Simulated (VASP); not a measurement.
# LiPr3N2: relaxation of cell and atoms with PBE

Crystal: LiPr3N2.

```
Li Pr N
1.0
    -2.45418    2.45418    6.04012
     2.45418   -2.45418    6.04012
     2.45418    2.45418   -6.04012
Li Pr N
1 3 2
Direct
  0.00000 0.00000 0.00000
  0.75000 0.25000 0.50000
  0.25000 0.75000 0.50000
  0.50000 0.50000 0.00000
  0.69711 0.69711 0.00000
  0.30289 0.30289 0.00000
```

The cell was generated, and may not be a known phase.

```
Program                : VASP 6.6.1
Task                   : relaxation of cell and atoms
Functional             : PBE
Potentials or basis    : VASP PAW PBE potentials, release 64 (Li_sv, Pr_3, N), 4f in core
Cutoff                 : 750 eV
k mesh                 : 6 × 6 × 6
Occupations            : gaussian, width 0.1 eV
Spin                   : no spin polarisation
Dipole correction      : no
Further INCAR settings : ALGO = Normal; EDIFF = 1e-07; IBRION = 2; EDIFFG = -0.04; NSW = 90; ISIF = 3
```

* Relaxed volume: 24.31 Å³/atom
* Relaxed cell: a = 6.954 Å, b = 6.954 Å, c = 6.954 Å, α = 138.55°, β = 138.55°, γ = 60.06°
* Space group after relaxing (to 0.1 Å): I4/mmm (No. 139)
* Energy gained by relaxing: 0.2 meV/atom
* Ionic steps: 4
* Pressure after relaxing: -0.2 GPa
* Largest force after relaxing: 0.010 eV/Å
* Band gap on the k mesh: zero (bands 23 and 24 overlap by 0.32 eV)

Forces in eV/Å, atoms in the order of the input:
```
Li   0.000  0.000  0.000
Pr   0.000  0.000  0.000
Pr   0.000  0.000  0.000
Pr   0.000  0.000  0.000
N    0.000  0.000  0.010
N    0.000  0.000 -0.010
```

Step by step:
| step | energy change (eV) | largest force (eV/Å) | pressure (GPa) | volume (Å³) |
| --- | --- | --- | --- | --- |
| 1 | 0.0000 | 0.0597 | 0.04 | 145.52 |
| 2 | -0.0005 | 0.0477 | -0.04 | 145.64 |
| 3 | -0.0009 | 0.0153 | -0.25 | 145.95 |
| 4 | -0.0011 | 0.0104 | -0.20 | 145.85 |

Final structure:
```
Li Pr N
1.0
    -2.46098    2.46098    6.02057
     2.46098   -2.46098    6.02057
     2.46098    2.46098   -6.02057
Li Pr N
1 3 2
Direct
  0.00000 0.00000 0.00000
  0.75000 0.25000 0.50000
  0.25000 0.75000 0.50000
  0.50000 0.50000 0.00000
  0.69812 0.69812 0.00000
  0.30188 0.30188 0.00000
```

Levels at points of the mesh, in eV from the Fermi level:
| k point | band 21 | band 22 | band 23 | band 24 | band 25 | band 26 |
| --- | --- | --- | --- | --- | --- | --- |
| (0.00, 0.00, 0.00) | -1.79 | -1.79 | -0.34 | 0.47 | 1.97 | 1.97 |
| (0.50, 0.00, 0.00) | -1.93 | -1.20 | -0.42 | 0.36 | 0.36 | 1.93 |
| (0.50, 0.50, 0.00) | -1.90 | -0.77 | -0.08 | 0.53 | 0.97 | 1.54 |
| (0.50, 0.50, 0.50) | -1.31 | -1.31 | -0.36 | -0.23 | 0.01 | 2.23 |

Wall time 10 min on 1 thread of Intel(R) Xeon(R) 6975P-C (Granite Rapids) (shared host), peak memory 0.72 GiB.

Caveat: spin-orbit coupling is left out, which moves the levels of the heavy elements; the 4f electrons are frozen in the core, so they carry no moment and show no levels; the run has no spin polarisation. Spin polarisation is off, so any magnetic state and its effect on volume and gap are missing.
